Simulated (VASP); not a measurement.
Input of a VASP 6.6.1 run:

Contents of INCAR:

```
SYSTEM = KPt
PREC = Accurate
ENCUT = 500
EDIFF = 1E-6
ISMEAR = 1
SIGMA = 0.05
LREAL = .False.
LASPH = .True.
NELM = 120
ALGO = Normal
ISIF = 2
LWAVE = .False.
LCHARG = .True.
LELF = .True.
LVHAR = .True.
NBANDS = 16
GGA_COMPAT = .False.
```

The input KPOINTS:

```
regular mesh
0
Gamma
  11 11 6
  0 0 0
```

POSCAR

```
KPt
1.0
    3.0740670884      0.0000000000      0.0000000000
   -1.5370340564      2.6622204631      0.0000000000
    0.0000000000      0.0000000000      5.4760090729
K Pt
1 1
Direct
    0.3333333333      0.6666666667      0.5000000000
    0.0000000000      0.0000000000      0.0000000000
```

Potentials or basis: VASP PAW LDA potentials, release 64 (K_sv, Pt).

Launch:

```console
$ cat potpaw_LDA.64/K_sv/POTCAR potpaw_LDA.64/Pt/POTCAR > POTCAR
$ mpirun -np 1 vasp_std > vasp.out
```

(1) Predict the band gap on the k mesh.

(2) What does it give for the pressure?

Answers

(1) zero (an odd number of electrons rules out a gap without spin polarisation).

(2) -9.4 GPa.

Caveat: the cell stands under tension; spin-orbit coupling is left out, which moves the levels of the heavy elements.

The LDA single point behind this (2 atoms in its input) took 24 s of wall time on one MPI rank of Intel Xeon 8481C. The host was shared, so the time is rough.
